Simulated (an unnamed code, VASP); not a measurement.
**Two plane-wave programs on ZrB2**

File POSCAR:

```
ZrB2
1.0
    3.6593290853     -2.0751441759      0.0000000000
    3.6593290853      2.0751441759      0.0000000000
    0.0000000000      0.0000000000      4.0415697796
Zr B
2 4
Direct
    0.7800000000      0.2200000000      0.7500000000
    0.2200000000      0.7800000000      0.2500000000
    0.8900000000      0.4500000000      0.2500000000
    0.5500000000      0.1100000000      0.2500000000
    0.4500000000      0.8900000000      0.7500000000
    0.1100000000      0.5500000000      0.7500000000
```

INCAR.step1

```
ALGO = Normal
EDIFF = 1E-4
ENCUT = 600
GGA = PE
ISMEAR = 0
LASPH = T
LCHARG = F
LREAL = F
LWAVE = T
NELM = 100
PREC = Accurate
SIGMA = 0.1
```

File INCAR.step2:

```
ALGO = Normal
EDIFF = 1E-7
EDIFFG = -0.04
ENCUT = 600
IBRION = 2
ISIF = 3
ISMEAR = 0
ISTART = 1
LASPH = T
LCHARG = F
LMIXTAU = T
LREAL = F
LWAVE = F
METAGGA = R2SCAN
NELM = 100
NSW = 90
PREC = Accurate
SIGMA = 0.1
```

Contents of KPOINTS:

```
k-points
0
Gamma
  6 6 4
```

Input for the unnamed code:

```yaml
crystal:
  lattice:
    - [3.6593290853, -2.0751441759, 0.0]
    - [3.6593290853, 2.0751441759, 0.0]
    - [0.0, 0.0, 4.0415697796]
  atoms:
    - { symbol: Zr, position: [0.78, 0.22, 0.75] }
    - { symbol: Zr, position: [0.22, 0.78, 0.25] }
    - { symbol: B, position: [0.89, 0.45, 0.25] }
    - { symbol: B, position: [0.55, 0.11, 0.25] }
    - { symbol: B, position: [0.45, 0.89, 0.75] }
    - { symbol: B, position: [0.11, 0.55, 0.75] }
basis:
  ecutwfc: 500
kpoints:
  mp_grid: { grid: [6, 6, 4] }
hamiltonian:
  xc: r2scan
scf:
  occupations: { method: gaussian, width: 0.1 }
  lower_state_search: "off"
output:
  forces: true
  stress: true
  eigenvalues: true
relax:
  adjacent_minimum: "off"
  f_tol: 0.04
  max_steps: 70
  cell: { stress_tol: 0.4 }
```

Alike in both runs: task relaxation of cell and atoms; functional r2SCAN; k mesh 6 × 6 × 4; occupations gaussian, width 0.1 eV; no spin polarisation.

|  | VASP | unnamed code |
| --- | --- | --- |
| version | VASP 6.6.1 | unnamed code |
| potentials or method | VASP PAW PBE potentials, release 64 (Zr_sv, B), cutoff 600 eV | scalar-relativistic, plane waves, PAW |
| valence electrons in the cell | 36 | 36 |

The unnamed code gave:

* gap on the k mesh at the Fermi level, each at its own relaxed structure (eV): none
* relaxed volume (Å³/atom): 12.24
* relaxed cell length with the largest relative difference (Å): 5.102

Problem. Which values does VASP return?

Solution. gap on the k mesh at the Fermi level, each at its own relaxed structure (eV): none; relaxed volume (Å³/atom): 12.25; relaxed cell length with the largest relative difference (Å): 5.104.

VASP's potentials were made for PBE, not for r2SCAN. A gap of «none» marks a metal or a gap that the smearing closes.

The k mesh is coarse, so the values compare programs but aren't converged. Noted on VASP's run: the volume moved by over 15 %.

Cost of the runs:

|  | unnamed code | VASP |
| --- | --- | --- |
| wall time | 234 s | not given |
| run on | 1 thread | 1 core |
| processor | not recorded | Intel Xeon Platinum 8481C (Sapphire Rapids) |
| launch command | `dft run input.yaml --threads 1 --pin off --max-ram 2560MiB --backend cpu --events-out ev --progress --plain --runs-dir out` | `mpirun -np 1 vasp_std > vasp.out` |

Each time is that of a single run on a shared host, so it is rough. The unnamed code's time covers its whole relaxation, of 14 steps. The unnamed code was a development build.
